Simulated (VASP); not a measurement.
# GePt (Pnma) in VASP: further runs, part 2 of 2

VASP 6.6.1. Earlier steps stand in the parts before.

## Step 3: Single point, LDA

Input file INCAR:

```
  ALGO = Normal
  EDIFF = 1E-7
  ENCUT = 520
  ISIF = 2
  ISMEAR = -1
  KPAR = 4
  LASPH = True
  LCHARG = False
  LREAL = False
  LWAVE = False
  NBANDS = 58
  NELM = 80
  PREC = Accurate
  SIGMA = 0.15
```

Input file KPOINTS:

```
k-points
0
Gamma
  6 10 6
```

Input file POSCAR:

```
GePt
1.0
    5.6979345367      0.0000000000      0.0000000000
    0.0000000000      3.6832613803      0.0000000000
    0.0000000000      0.0000000000      6.0471206127
Ge Pt
4 4
Direct
    0.8145496982      0.7500000000      0.5884124902
    0.1854503018      0.2500000000      0.4115875098
    0.3145496982      0.7500000000      0.9115875098
    0.6854503018      0.2500000000      0.0884124902
   -0.0008379143      0.7500000000      0.1915552544
    1.0008379143      0.2500000000      0.8084447456
    0.4991620857      0.7500000000      0.3084447456
    0.5008379143      0.2500000000      0.6915552544
```

Potentials or basis: VASP PAW LDA potentials, release 64 (Ge_d, Pt).

Launch:

```
$ cat potpaw_LDA.64/Ge_d/POTCAR potpaw_LDA.64/Pt/POTCAR > POTCAR
$ mpirun -np 4 vasp_std > vasp.out
```

OUTCAR:

```text
EDIFF = 1E-7
   ENCUT = 520
   ISIF = 2
   ISMEAR = -1
   LASPH = True
   LREAL = False
   NELM = 80
   PREC = Accurate

 ion  position               nearest neighbor table
   1  0.815  0.750  0.588-   7 2.47   6 2.51   6 2.51   5 2.62   8 2.64   8 2.64
   2  0.185  0.250  0.412-   8 2.47   5 2.51   5 2.51   6 2.62   7 2.64   7 2.64
   3  0.315  0.750  0.912-   5 2.47   8 2.51   8 2.51   7 2.62   6 2.64   6 2.64
   4  0.685  0.250  0.088-   6 2.47   7 2.51   7 2.51   8 2.62   5 2.64   5 2.64
   5  0.999  0.750  0.192-   3 2.47   2 2.51   2 2.51   1 2.62   4 2.64   4 2.64   7 2.94   7 2.94
                             6 2.96   6 2.96
   6  0.001  0.250  0.808-   4 2.47   1 2.51   1 2.51   2 2.62   3 2.64   3 2.64   8 2.94   8 2.94
                             5 2.96   5 2.96
   7  0.499  0.750  0.308-   1 2.47   4 2.51   4 2.51   3 2.62   2 2.64   2 2.64   5 2.94   5 2.94
                             8 2.96   8 2.96
   8  0.501  0.250  0.692-   2 2.47   3 2.51   3 2.51   4 2.62   1 2.64   1 2.64   6 2.94   6 2.94
                             7 2.96   7 2.96

  LATTYP: Found a simple orthorhombic cell.
 ALAT       =     3.6832613803
 B/A-ratio  =     1.5469807728
 C/A-ratio  =     1.6417842744

  Lattice vectors:

 A1 = (   0.0000000000,  -3.6832613803,   0.0000000000)
 A2 = (   5.6979345367,   0.0000000000,   0.0000000000)
 A3 = (   0.0000000000,   0.0000000000,   6.0471206127)

Analysis of symmetry for initial positions (statically):
=====================================================================
 Subroutine PRICEL returns:
 Original cell was already a primitive cell.

 Routine SETGRP: Setting up the symmetry group for a
 simple orthorhombic supercell.

 Subroutine GETGRP returns: Found  8 space group operations
 (whereof  2 operations were pure point group operations)
 out of a pool of  8 trial point group operations.

The static configuration has the point symmetry S_2 .
[... 144 lines left out ...]
   IALGO  =     38    algorithm
   IMIX   =      4    mixing-type and parameters
     AMIX     =   0.40;   BMIX     =  1.00
     AMIX_MAG =   1.60;   BMIX_MAG =  1.00
  volume/ion in A,a.u.               =      15.86       107.05
  Fermi-wavevector in a.u.,A,eV,Ry     =   1.491646  2.818802 30.273059  2.225007
  Thomas-Fermi vector in A             =   2.604274
   LORBIT       =      0    0 simple, 1 ext, 2 COOP (PROOUT), +10 PAW based schemes
   GGA     = CA    functional components
   LHFCALC =     F    Hartree Fock is set to
   AEXX    =    0.0000 exact exchange contribution
   IVDW    =     0    specifies the selected vdW correction
   LEPSILON=     F    determine dielectric tensor
   LRPA    =     F    only Hartree local field effects (RPA)
 non-spin polarized calculation
  energy-cutoff  :      520.00
  volume of cell :      126.91
 maximum number of plane-waves:      3442
   NGX = 21   NGY = 13   NGZ = 23

 number of electron      96.0000086 magnetization

 Free energy of the ion-electron system (eV)
  ---------------------------------------------------
  ext. energy  EPLUGINS =         0.00000000
  ---------------------------------------------------
  free energy    TOTEN  =       -54.90015889 eV

  energy without entropy =      -54.74115686  energy(sigma->0) =      -54.82065787

 E-fermi :   9.8608     XC(G=0): -12.8235

 val. band max:        9.8530151815   @ k =   0.5000   0.0000   0.0000
 cond. band min:       9.8710989639   @ k =   0.0000   0.0000   0.5000
 fundamental gap:      0.0180837824
 Fermi energy:         9.8607849063

 k-point     1 :       0.0000    0.0000    0.0000
  band No.  band energies     occupation
      1     -15.4343      2.00000
      2     -15.4264      2.00000
      3     -15.4243      2.00000
      4     -15.4206      2.00000
      5     -15.4100      2.00000
      6     -15.3936      2.00000
[... 1453 lines left out ...]
     57      16.3085      0.00000
     58      16.3085      0.00000

 [... further k-points ...]
[... 5 lines left out ...]
  --------------------------------------------------------------------------------------
  -------------------------------------------------------------------------------------
  Total        0.5553301      0.4893863      0.5950098     -0.0000000      0.0000000      0.0000000
  in kB        7.0107286      6.1782255      7.5116621     -0.0000000      0.0000000      0.0000000
  external PRESSURE =       6.9002054 kB  Pullay stress =       0.0000000 kB

 VOLUME and BASIS-vectors are now :
 -----------------------------------------------------------------------------
  energy-cutoff  :      520.00
  volume of cell :      126.91
      direct lattice vectors                 reciprocal lattice vectors
     5.697934537  0.000000000  0.000000000     0.175502192  0.000000000  0.000000000
     0.000000000  3.683261380  0.000000000     0.000000000  0.271498516  0.000000000
     0.000000000  0.000000000  6.047120613     0.000000000  0.000000000  0.165367960

 POSITION                                       TOTAL-FORCE (eV/Angst)
 -----------------------------------------------------------------------------------
      4.64125      2.76245      3.55820         0.014632      0.000000      0.002161
      1.05668      0.92082      2.48892        -0.014632      0.000000     -0.002161
      1.79228      2.76245      5.51248         0.014632     -0.000000     -0.002161
      3.90565      0.92082      0.53464        -0.014632      0.000000      0.002161
      5.69316      2.76245      1.15836        -0.020913      0.000000     -0.012432
      0.00477      0.92082      4.88876         0.020913      0.000000      0.012432
      2.84419      2.76245      1.86520        -0.020913      0.000000      0.012432
      2.85374      0.92082      4.18192         0.020913      0.000000     -0.012432
 -----------------------------------------------------------------------------------
    total drift:                                0.000000      0.000000     -0.000000

  FREE ENERGIE OF THE ION-ELECTRON SYSTEM (eV)
  ---------------------------------------------------
  free  energy   TOTEN  =       -54.9001588857 eV

  energy  without entropy=      -54.7411568554  energy(sigma->0) =      -54.82065787
```

OSZICAR:

```text
N       E                     dE             d eps       ncg     rms          rms(c)
DAV:   1     0.123191641697E+04    0.12319E+04   -0.41575E+04 14976   0.419E+03
DAV:   2     0.181867885213E+03   -0.10500E+04   -0.10035E+04 11136   0.111E+03
DAV:   3    -0.385046790624E+02   -0.22037E+03   -0.20712E+03 11740   0.250E+02
DAV:   4    -0.565072484651E+02   -0.18003E+02   -0.17458E+02 13326   0.799E+01
DAV:   5    -0.570671732198E+02   -0.55992E+00   -0.55702E+00 12476   0.145E+01    0.232E+01
DAV:   6    -0.552111629671E+02    0.18560E+01   -0.71802E+00 13830   0.130E+01    0.107E+01
DAV:   7    -0.549705074093E+02    0.24066E+00   -0.63632E-01 14288   0.662E+00    0.540E+00
DAV:   8    -0.549023936581E+02    0.68114E-01   -0.15895E-01 13628   0.205E+00    0.610E-01
DAV:   9    -0.549007859064E+02    0.16078E-02   -0.14455E-02 14350   0.116E+00    0.357E-01
DAV:  10    -0.549001844583E+02    0.60145E-03   -0.30210E-03 14946   0.558E-01    0.726E-02
DAV:  11    -0.549001595313E+02    0.24927E-04   -0.26692E-04 12582   0.112E-01    0.248E-02
DAV:  12    -0.549001591412E+02    0.39005E-06   -0.22250E-05 14550   0.426E-02    0.860E-03
DAV:  13    -0.549001589297E+02    0.21151E-06   -0.14869E-06 12928   0.736E-03    0.313E-03
DAV:  14    -0.549001588857E+02    0.43976E-07   -0.13699E-07  6882   0.234E-03
   1 F= -.54900159E+02 E0= -.54820658E+02  d E =-.159002E+00
```

Wall time 3.3 min (4 MPI ranks of AMD EPYC 7R13 (Zen 3), shared host); peak memory 0.55 GiB.

Results:

```
Free energy            : -54.9002 eV
Pressure               : 0.7 GPa
Largest force          : 0.024 eV/Å
Band gap on the k mesh : zero (bands 48 and 49 overlap by 1.38 eV)
```

Forces in eV/Å, atoms in the order of the input:
```
Ge   0.015  0.000  0.002
Ge  -0.015  0.000 -0.002
Ge   0.015  0.000 -0.002
Ge  -0.015  0.000  0.002
Pt  -0.021  0.000 -0.012
Pt   0.021  0.000  0.012
Pt  -0.021  0.000  0.012
Pt   0.021  0.000 -0.012
```

Stress tensor (GPa, compression positive):
```
0.70 0.00 0.00
0.00 0.62 0.00
0.00 0.00 0.75
```

Caveat: spin-orbit coupling is left out, which moves the levels of the heavy elements.
